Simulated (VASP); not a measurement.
# HfN (Fm-3m) in VASP: a series of runs

The runs below take HfN through elastic constants, with PBEsol.

All numbers are computed with VASP 6.6.1; they aren't measurements. Logs are shortened: lines on timing, memory, paths and dates and some standing lists are left out, and cuts for length are marked.

## Step 1: The cell of the first run

It takes space group Fm-3m (No. 225, cubic). Conventional cell: a = 4.453 Å, b = 4.453 Å, c = 4.453 Å, α = 90.00°, β = 90.00°, γ = 90.00°. Within 2.9 Å of Hf (site symmetry m-3m) lie 6 N at 2.23 Å. Within 2.9 Å of N (site symmetry m-3m) lie 6 Hf at 2.23 Å.

## Step 2: Elastic constants, PBEsol

INCAR

```
  ALGO = Normal
  EDIFF = 1E-8
  ENCUT = 600
  GGA = PS
  IBRION = 6
  ISIF = 3
  ISMEAR = -1
  LASPH = True
  LCHARG = False
  LREAL = False
  LWAVE = False
  NBANDS = 14
  NELM = 80
  NFREE = 2
  NSW = 1
  POTIM = 0.015
  PREC = Accurate
  SIGMA = 0.05
```

KPOINTS

```
k-points
0
Gamma
  18 18 18
```

POSCAR

```
HfN
1.0
    0.0000000000      2.2263048894      2.2263048894
    2.2263048894      0.0000000000      2.2263048894
    2.2263048894      2.2263048894      0.0000000000
Hf N
1 1
Direct
    0.0000000000      0.0000000000      0.0000000000
    0.5000000000      0.5000000000      0.5000000000
```

Potentials or basis: VASP PAW PBE potentials, release 64 (Hf_pv, N).

Command:

```console
$ cat potpaw_PBE.64/Hf_pv/POTCAR potpaw_PBE.64/N/POTCAR > POTCAR
$ mpirun -np 1 vasp_std > vasp.out
```

OUTCAR:

```text
EDIFF = 1E-8
   ENCUT = 600
   GGA = PS
   IBRION = 6
   ISIF = 3
   ISMEAR = -1
   LASPH = True
   LREAL = False
   NELM = 80
   NFREE = 2
   NSW = 1
   POTIM = 0.015
   PREC = Accurate

 ion  position               nearest neighbor table
   1  0.000  0.000  0.000-   2 2.23   2 2.23   2 2.23   2 2.23   2 2.23   2 2.23
   2  0.500  0.500  0.500-   1 2.23   1 2.23   1 2.23   1 2.23   1 2.23   1 2.23

  LATTYP: Found a face centered cubic cell.
 ALAT       =     4.4526097788

  Lattice vectors:

 A1 = (   0.0000000000,   2.2263048894,   2.2263048894)
 A2 = (   2.2263048894,   0.0000000000,   2.2263048894)
 A3 = (   2.2263048894,   2.2263048894,   0.0000000000)

Analysis of symmetry for initial positions (statically):
=====================================================================
 Subroutine PRICEL returns:
 Original cell was already a primitive cell.

 Routine SETGRP: Setting up the symmetry group for a
 face centered cubic supercell.

 Subroutine GETGRP returns: Found 48 space group operations
 (whereof 48 operations were pure point group operations)
 out of a pool of 48 trial point group operations.

The static configuration has the point symmetry O_h .

Analysis of symmetry for dynamics (positions and initial velocities):
=====================================================================
 Subroutine PRICEL returns:
 Original cell was already a primitive cell.

 Routine SETGRP: Setting up the symmetry group for a
 face centered cubic supercell.

 Subroutine GETGRP returns: Found 48 space group operations
 (whereof 48 operations were pure point group operations)
 out of a pool of 48 trial point group operations.

The dynamic configuration has the point symmetry O_h .

 Subroutine INISYM returns: Found 48 space group operations
 (whereof 48 operations are pure point group operations),
 and found     1 'primitive' translations

----------------------------------------------------------------------------------------

                                     Primitive cell

  volume of cell :      22.0691

  direct lattice vectors                    reciprocal lattice vectors
     0.000000000  2.226304889  2.226304889    -0.224587388  0.224587388  0.224587388
     2.226304889  0.000000000  2.226304889     0.224587388 -0.224587388  0.224587388
     2.226304889  2.226304889  0.000000000     0.224587388  0.224587388 -0.224587388

  length of vectors
     3.148470569  3.148470569  3.148470569     0.388996767  0.388996767  0.388996767

  position of ions in fractional coordinates (direct lattice)
     0.000000000  0.000000000  0.000000000
     0.500000000  0.500000000  0.500000000

  ion indices of the primitive-cell ions
   primitive index   ion index
                 1           1
                 2           2

----------------------------------------------------------------------------------------

 KPOINTS: k-points

Automatic generation of k-mesh.
 Grid dimensions read from file:
 generate k-points for:   18   18   18

 Generating k-lattice:

  Cartesian coordinates                     Fractional coordinates (reciprocal lattice)
    -0.012477077  0.012477077  0.012477077     0.055555556  0.000000000  0.000000000
     0.012477077 -0.012477077  0.012477077     0.000000000  0.055555556  0.000000000
     0.012477077  0.012477077 -0.012477077     0.000000000  0.000000000  0.055555556

  Length of vectors
[... 111 lines left out ...]
  -------------------------------------------------------------------------------------
  Total        1.0591559      1.0591559      1.0591559      0.0000000     -0.0000000      0.0000000
  in kB       76.8929528     76.8929528     76.8929528      0.0000000     -0.0000000      0.0000000
  external PRESSURE =      76.8929528 kB  Pullay stress =       0.0000000 kB
[... 89 lines left out ...]
  FREE ENERGIE OF THE ION-ELECTRON SYSTEM (eV)
  ---------------------------------------------------
  free  energy   TOTEN  =       -22.9554834238 eV

  energy  without entropy=      -22.9506839168  energy(sigma->0) =      -22.95308367

[... ionic steps 4 to 14 ...]

--------------------------------------- Ionic step       15  -------------------------------------------

 number of electron      15.0000000 magnetization

------------------------ aborting loop because EDIFF is reached ----------------------------------------
[... 67 lines left out ...]
--------------------------------------- Ionic step       17  -------------------------------------------

 number of electron      15.0000000 magnetization

 Free energy of the ion-electron system (eV)
  ---------------------------------------------------
  ext. energy  EPLUGINS =         0.00000000
  ---------------------------------------------------
  free energy    TOTEN  =       -22.98152707 eV

  energy without entropy =      -22.97653362  energy(sigma->0) =      -22.97903034

 E-fermi :   8.5783     XC(G=0): -13.1241

 val. band max:        8.5571386290   @ k =   0.2222   0.1111   0.4444
 cond. band min:       8.5847424838   @ k =   0.0000  -0.1111   0.0556
 fundamental gap:      0.0276038548
 Fermi energy:         8.5783439081

 k-point     1 :       0.0000    0.0000    0.0000
  band No.  band energies     occupation
      1     -22.2942      2.00000
      2     -22.2938      2.00000
      3     -22.2938      2.00000
      4      -9.1071      2.00000
      5       5.5544      2.00000
      6       5.5544      2.00000
      7       5.5551      2.00000
      8       8.1937      1.99909
      9       8.1983      1.99900
     10       8.1983      1.99900
     11      10.6427      0.00000
     12      10.6480      0.00000
     13      10.8342      0.00000
     14      18.2358      0.00000
[... 377 lines left out ...]
      1     -22.8662      2.00000
      2     -22.3804      2.00000
      3     -22.3268      2.00000
      4      -7.7818      2.00000
      5       2.0711      2.00000
      6       3.3161      2.00000
      7       3.7203      2.00000
      8       9.0291      0.00024
      9       9.5750      0.00000
     10      10.5006      0.00000
     11      12.8999      0.00000
     12      14.1896      0.00000
     13      14.6709      0.00000
     14      21.0458      0.00000

 [... further k-points ...]

------------------------ aborting loop because EDIFF is reached ----------------------------------------

  FORCE on cell =-STRESS in cart. coord.  units (eV):
  Direction    XX          YY          ZZ          XY          YZ          ZX
  --------------------------------------------------------------------------------------
  -------------------------------------------------------------------------------------
  Total        1.0730728      1.0593245      1.0593245     -0.0000000      0.0000000      0.0000000
  in kB       77.9032989     76.9051974     76.9051974     -0.0000000      0.0000000      0.0000000
  external PRESSURE =      77.2378979 kB  Pullay stress =       0.0000000 kB
[... 17 lines left out ...]
  FREE ENERGIE OF THE ION-ELECTRON SYSTEM (eV)
  ---------------------------------------------------
  free  energy   TOTEN  =       -22.9815270670 eV

  energy  without entropy=      -22.9765336175  energy(sigma->0) =      -22.97903034

 INTERNAL STRAIN TENSORS FROM STRAINED CELLS
 ============================================

 INTERNAL STRAIN TENSOR FOR ION    1 for displacements in x,y,z  (eV/Angst):
          X           Y           Z          XY          YZ          ZX
  --------------------------------------------------------------------------------
  x    -0.00000     0.00000    -0.00000    -0.00000     0.00000    -0.00000
  y     0.00000     0.00000    -0.00000     0.00000    -0.00000    -0.00000
  z     0.00000    -0.00000    -0.00000    -0.00000    -0.00000     0.00000

 INTERNAL STRAIN TENSORS FROM DISPLACED ATOMS
 ============================================

 INTERNAL STRAIN TENSOR FOR ION    1 for displacements in x,y,z  (eV/Angst):
          X           Y           Z          XY          YZ          ZX
  --------------------------------------------------------------------------------
  x     0.00000     0.00000     0.00000     0.00000     0.00000     0.00000
  y     0.00000     0.00000     0.00000     0.00000     0.00000     0.00000
  z     0.00000     0.00000     0.00000     0.00000     0.00000     0.00000

 INTERNAL STRAIN TENSOR FOR ION    2 for displacements in x,y,z  (eV/Angst):
          X           Y           Z          XY          YZ          ZX
  --------------------------------------------------------------------------------
  x     0.00000     0.00000     0.00000     0.00000     0.00000     0.00000
  y     0.00000     0.00000     0.00000     0.00000     0.00000     0.00000
  z     0.00000     0.00000     0.00000     0.00000     0.00000     0.00000

 Eigenvectors and eigenvalues of the dynamical matrix
 ----------------------------------------------------

   1 f  =   16.051540 THz   100.854800 2PiTHz  535.421742 cm-1    66.383806 meV
             X         Y         Z           dx          dy          dz
      0.000000  0.000000  0.000000     0.269688   -0.000000    0.000000
      2.226305  2.226305  2.226305    -0.962948   -0.000000    0.000000
[... 21 lines left out ...]
   6 f/i=    0.000137 THz     0.000858 2PiTHz    0.004556 cm-1     0.000565 meV
             X         Y         Z           dx          dy          dz
      0.000000  0.000000  0.000000     0.180004    0.110288    0.939523
      2.226305  2.226305  2.226305     0.050413    0.030888    0.263127

--------------------------------------------------------------------------------------------------------

 ELASTIC MODULI CONTR FROM IONIC RELAXATION (kBar)
 Direction    XX          YY          ZZ          XY          YZ          ZX
 --------------------------------------------------------------------------------
 XX           0.0000      0.0000      0.0000      0.0000      0.0000      0.0000
 YY           0.0000      0.0000      0.0000      0.0000      0.0000      0.0000
 ZZ           0.0000      0.0000      0.0000      0.0000      0.0000      0.0000
 XY           0.0000      0.0000      0.0000      0.0000      0.0000      0.0000
 YZ           0.0000      0.0000      0.0000      0.0000      0.0000      0.0000
 ZX           0.0000      0.0000      0.0000      0.0000      0.0000      0.0000
 --------------------------------------------------------------------------------

 TOTAL ELASTIC MODULI (kBar)
 Direction    XX          YY          ZZ          XY          YZ          ZX
 --------------------------------------------------------------------------------
 XX        7078.0960   1228.2690   1228.2690      0.0000     -0.0000      0.0000
 YY        1228.2690   7078.0960   1228.2690     -0.0000      0.0000      0.0000
 ZZ        1228.2690   1228.2690   7078.0960     -0.0000      0.0000     -0.0000
 XY           0.0000     -0.0000     -0.0000   1285.2947      0.0000      0.0000
 YZ          -0.0000      0.0000      0.0000      0.0000   1285.2947      0.0000
 ZX           0.0000      0.0000     -0.0000      0.0000      0.0000   1285.2947
 --------------------------------------------------------------------------------
```

It took 30 min on 1 thread of AMD EPYC 9R45 (Zen 5), shared host; peak memory 0.97 GiB.

What came out:

```
Elastic constants C11, C12, C44 : 715, 131, 129 GPa
Voigt bulk modulus              : 326 GPa
Highest phonon frequency at Γ   : 535 cm⁻¹
```

Phonon frequencies in cm⁻¹ (negative: imaginary):
```tsv
q point	frequencies
(0.000, 0.000, 0.000)	0 0 0 535 535 535
```

Elastic tensor in Voigt notation (GPa, in the Cartesian axes of the cell as first typed):
```
715 131 131   0   0   0
131 715 131   0   0   0
131 131 715   0   0   0
  0   0   0 129   0   0
  0   0   0   0 129   0
  0   0   0   0   0 129
```

Clamped-ion elastic tensor (GPa):
```
715 131 131   0   0   0
131 715 131   0   0   0
131 131 715   0   0   0
  0   0   0 129   0   0
  0   0   0   0 129   0
  0   0   0   0   0 129
```

On the elastic constants: the cell is under a pressure of 7.7 GPa, the mean of the first three numbers on OUTCAR's first "in kB" line. VASP's IBRION = 6 tables leave the pressure out of the nine constants of the upper-left block (C11, C12, …, C33). This is a convention, and it matters only for a stressed cell: the moduli and the test of stability need the slopes of stress against strain, which include it. So 7.7 GPa was added to those nine, and the others, such as C44, are unchanged. That makes C11 715 GPa in place of 708, and the Voigt bulk modulus 326 GPa in place of 318. The table in the OUTCAR excerpt is as VASP printed it.

Caveat: the cell is under stress, which shifts elastic constants; the PAW data sets were made with another functional, which shifts forces and pressure a little; spin-orbit coupling is left out, which moves the levels of the heavy elements.

## Step 3: Elastic constants, PBEsol

This run uses another cell than the first one, of 11.25 Å³/atom.

INCAR

```
SYSTEM = HfN
PREC = Accurate
ENCUT = 600
EDIFF = 1E-8
ISMEAR = -1
SIGMA = 0.05
LREAL = .False.
LASPH = .True.
NELM = 60
ALGO = Normal
ISIF = 3
LWAVE = .False.
LCHARG = .False.
GGA = PS
IBRION = 6
NFREE = 2
POTIM = 0.015
NSW = 1
```

KPOINTS

```
regular mesh
0
Gamma
  18 18 18
  0 0 0
```

POSCAR

```
HfN
1.0
    0.0000000000      2.2405689602      2.2405689602
    2.2405689602      0.0000000000      2.2405689602
    2.2405689602      2.2405689602      0.0000000000
Hf N
1 1
Direct
    0.0000000000      0.0000000000      0.0000000000
    0.5000000000      0.5000000000      0.5000000000
```

Potentials or basis: VASP PAW PBE potentials, release 64 (Hf_pv, N).

Command:

```console
$ cat potpaw_PBE.64/Hf_pv/POTCAR potpaw_PBE.64/N/POTCAR > POTCAR
$ mpirun -np 1 vasp_std > vasp.out
```

It took 24 min on 1 thread of Intel Xeon 6975P-C (Granite Rapids), shared host; peak memory 0.93 GiB.

Results (log left out):

| Quantity | Value |
| --- | --- |
| Elastic constants C11, C12, C44 | 656, 122, 126 GPa |
| Voigt bulk modulus | 300 GPa |
| Highest phonon frequency at Γ | 516 cm⁻¹ |

Phonon frequencies in cm⁻¹ (negative: imaginary):
| q point | frequencies |
| --- | --- |
| (0.000, 0.000, 0.000) | 0 0 0 516 516 516 |

Elastic tensor in Voigt notation (GPa, in the Cartesian axes of the cell as first typed):
```
656 122 122   0   0   0
122 656 122   0   0   0
122 122 656   0   0   0
  0   0   0 126   0   0
  0   0   0   0 126   0
  0   0   0   0   0 126
```

Clamped-ion elastic tensor (GPa):
```
656 122 122   0   0   0
122 656 122   0   0   0
122 122 656   0   0   0
  0   0   0 126   0   0
  0   0   0   0 126   0
  0   0   0   0   0 126
```

On the elastic constants: here the cell is under a pressure of 1.7 GPa, so 1.7 GPa was added to the nine constants of the upper-left block (C11, C12, …, C33). That makes C11 656 GPa in place of 654, and the Voigt bulk modulus 300 GPa in place of 298.

Caveat: the cell is under stress, which shifts elastic constants; the PAW data sets were made with another functional, which shifts forces and pressure a little; spin-orbit coupling is left out, which moves the levels of the heavy elements.
